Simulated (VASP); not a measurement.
# CaH3: single point with PBE

Crystal: CaH3.

```
CELL_PARAMETERS angstrom
3.41484 0.00000 0.00000
0.00000 3.41484 0.00000
0.00000 0.00000 3.41484
ATOMIC_POSITIONS crystal
Ca 0.00000 0.00000 0.00000
H 0.00000 0.50000 0.50000
H 0.50000 0.00000 0.50000
H 0.50000 0.50000 0.00000
```

```
Program             : VASP 6.6.1
Task                : single point
Functional          : PBE
Potentials or basis : VASP PAW PBE potentials, release 64 (Ca_sv, H)
Cutoff              : 500 eV
k mesh              : 6 × 6 × 6
Occupations         : gaussian, width 0.1 eV
Spin                : no spin polarisation
```

* Pressure: -0.2 GPa

Levels at points of the mesh, in eV from the Fermi level:
```csv
k point,band 4,band 5,band 6,band 7,band 8,band 9,band 10,band 11
"(0.00, 0.00, 0.00)",-19.93,-6.07,0.18,0.18,7.15,7.15,7.15,7.48
"(0.50, 0.00, 0.00)",-19.90,-3.41,-2.82,2.06,3.79,5.27,5.27,7.30
"(0.50, 0.50, 0.00)",-19.88,-2.47,-1.04,-1.04,3.00,5.76,5.76,8.01
"(0.50, 0.50, 0.50)",-20.16,-1.69,-1.69,-1.69,6.41,7.26,7.26,7.26
```

Wall time 17 s on 1 thread of Intel Xeon 8259CL, with other jobs on the host, peak memory 0.16 GiB.
